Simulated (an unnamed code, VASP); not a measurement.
## One calculation of Ta2Si3, two programs

INCAR

```
SYSTEM = Ta2Si3
PREC = Accurate ; ENCUT = 500
EDIFF = 1E-7 ; ISMEAR = 0
SIGMA = 0.1 ; LREAL = .FALSE.
LASPH = .TRUE. ; NELM = 120
ALGO = Normal ; ISIF = 3
LWAVE = .FALSE. ; LCHARG = .FALSE.
GGA = PE ; IBRION = 2
NSW = 90 ; EDIFFG = -0.04
GGA_COMPAT = .FALSE. ; NELMIN = 4
```

Contents of KPOINTS:

```
Automatic mesh
0
G
  6 4 2
  0 0 0
```

The input POSCAR:

```
Ta2Si3
1.0
    3.4030780781      0.0000000000      0.0000000000
    0.0142949636      4.9566252090      0.0000000000
    1.6120042802      0.0547063092      9.5257378328
Ta Si
4 6
Direct
    0.9266728894      0.2533886341      0.6194657121
    0.2296450089      0.7517547739      0.0413758062
    0.0733271106      0.7466113659      0.3805342879
    0.7703549911      0.2482452261      0.9586241938
    0.4806194090      0.7621950913      0.5834790319
    0.6528954797      0.0029842050      0.2004987914
    0.5193805910      0.2378049087      0.4165209681
    0.3453368087      0.5076250649      0.7990178067
    0.6546631913      0.4923749351      0.2009821933
    0.3471045203      0.9970157950      0.7995012086
```

Input for the unnamed code:

```yaml
crystal:
  lattice:
    - [3.4030780781, 0.0, 0.0]
    - [0.0142949636, 4.956625209, 0.0]
    - [1.6120042802, 0.0547063092, 9.5257378328]
  atoms:
    - { symbol: Ta, position: [0.9266728894, 0.2533886341, 0.6194657121] }
    - { symbol: Ta, position: [0.2296450089, 0.7517547739, 0.0413758062] }
    - { symbol: Ta, position: [0.0733271106, 0.7466113659, 0.3805342879] }
    - { symbol: Ta, position: [0.7703549911, 0.2482452261, 0.9586241938] }
    - { symbol: Si, position: [0.480619409, 0.7621950913, 0.5834790319] }
    - { symbol: Si, position: [0.6528954797, 0.002984205, 0.2004987914] }
    - { symbol: Si, position: [0.519380591, 0.2378049087, 0.4165209681] }
    - { symbol: Si, position: [0.3453368087, 0.5076250649, 0.7990178067] }
    - { symbol: Si, position: [0.6546631913, 0.4923749351, 0.2009821933] }
    - { symbol: Si, position: [0.3471045203, 0.997015795, 0.7995012086] }
basis:
  ecutwfc: 420
kpoints:
  mp_grid: { grid: [6, 4, 2] }
hamiltonian:
  xc: pbe
scf:
  occupations: { method: gaussian, width: 0.1 }
  lower_state_search: "off"
output:
  forces: true
  stress: true
  eigenvalues: true
relax:
  adjacent_minimum: "off"
  f_tol: 0.04
  max_steps: 70
  cell: { stress_tol: 0.4 }
```

Change from the starting cell: the structure that the rattled cell fell into.

Alike in both runs: task relaxation of cell and atoms; functional PBE; k mesh 6 × 4 × 2; occupations gaussian, width 0.1 eV; no spin polarisation.

|  | VASP | unnamed code |
| --- | --- | --- |
| version | VASP 6.6.1 | unnamed code |
| potentials or method | VASP PAW PBE potentials, release 64 (Ta_pv, Si) | scalar-relativistic, plane waves, PAW |
| plane-wave cutoff (eV) | 500 | 420 |
| valence electrons in the cell | 68 | 76 |

|  | VASP | unnamed code | unnamed code less VASP |
| --- | --- | --- | --- |
| gap on the k mesh at the Fermi level, each at its own relaxed structure (eV) | none | none | - |
| relaxed volume (Å³/atom) | 16.07 | 16.10 | +0.029 |
| relaxed length of the cell vector where the two differ most in proportion (Å) | 3.412 | 3.405 | -0.0072 |

A gap of «none» marks a metal or a gap that the smearing closes. VASP's potentials hold 68 valence electrons a cell and the unnamed code's 76, so a difference there can come from the potentials and not from the codes.

Neither program's run includes spin-orbit coupling.

How long it took:

- unnamed code: 113 s of wall time on 1 thread of an Arm Neoverse V2, started by `dft run input.yaml --threads 1 --pin off --max-ram 2560MiB --backend cpu --events-out ev --progress --plain --runs-dir out`.

Each run was timed once on a host shared with other jobs, which can slow it. The unnamed code's time covers its whole relaxation, of 9 steps. The unnamed code was a development build. These times show the scale of the cost.
